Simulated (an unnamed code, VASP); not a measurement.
**Two plane-wave programs on CdO**

INCAR

```
  ALGO = Normal
  EDIFF = 1E-8
  ENCUT = 520
  GGA = PE
  GGA_COMPAT = False
  ISIF = 2
  ISMEAR = -1
  LASPH = True
  LCHARG = False
  LEFG = True
  LNONCOLLINEAR = True
  LORBIT = 11
  LORBMOM = True
  LREAL = False
  LSORBIT = True
  LWAVE = False
  MAGMOM = 0 0 0 0 0 0
  NBANDS = 30
  NELM = 200
  PREC = Accurate
  SIGMA = 0.02
```

KPOINTS

```
k-points
0
Gamma
  11 11 11
```

Contents of POSCAR:

```
CdO
1.0
    0.0000000000      2.3481500000      2.3481500000
    2.3481500000      0.0000000000      2.3481500000
    2.3481500000      2.3481500000      0.0000000000
Cd O
1 1
Direct
    0.0000000000      0.0000000000      0.0000000000
    0.5000000000      0.5000000000      0.5000000000
```

Input for the unnamed code:

```yaml
crystal:
  lattice:
    - [0.0, 2.34815, 2.34815]
    - [2.34815, 0.0, 2.34815]
    - [2.34815, 2.34815, 0.0]
  atoms:
    - { symbol: Cd, position: [0.0, 0.0, 0.0] }
    - { symbol: O, position: [0.5, 0.5, 0.5] }
kpoints:
  mp_grid: { grid: [11, 11, 11] }
  band_path:
    path:
      - [0.0, 0.0, 0.0]
      - [0.5, 0.0, 0.5]
      - [0.625, 0.25, 0.625]
      - [0.375, 0.375, 0.75]
      - [0.0, 0.0, 0.0]
      - [0.5, 0.5, 0.5]
      - [0.5, 0.25, 0.75]
      - [0.5, 0.0, 0.5]
    npoints: 5
scf:
  occupations: { method: fermi_dirac, width: 0.02 }
hamiltonian:
  xc: pbe
  pseudopotentials: { kind: paw_fr }
output:
  forces: true
  stress: true
  eigenvalues: true
  efg: { contact_densities: true }
magnetization:
  noncollinear: true
  spin_orbit: true
```

Alike in both runs: task electric field gradients; functional PBE; k mesh 11 × 11 × 11; occupations fermi-dirac, width 0.02 eV; non-collinear spin, spin-orbit coupling.

|  | VASP | unnamed code |
| --- | --- | --- |
| version | VASP 6.6.1 | unnamed code |
| potentials or method | VASP PAW PBE potentials, release 64 (Cd, O) | PAW with the unnamed code's default frozen-core files, fully relativistic files with spin-orbit coupling |
| plane-wave cutoff (eV) | 520 | 420 |
| valence electrons in the cell | 18 | 26 |

```tsv
	VASP	unnamed code	unnamed code less VASP
pressure (GPa)	7.8	6.3	-1.53
```

VASP's potentials hold 18 valence electrons a cell and the unnamed code's 26, so a difference there can come from the potentials and not from the codes.

Time and hardware:

- unnamed code: 12 s of wall time on 1 thread of an AMD EPYC 7R43 (Zen 3), started by `dft run input.yaml --threads 1 --pin off --max-ram 2048MiB --backend cpu --events-out ev --progress --plain --runs-dir out`.

Each run was timed once on a shared host, so it is rough. A time includes anything else that the run computed. The unnamed code was a development build.
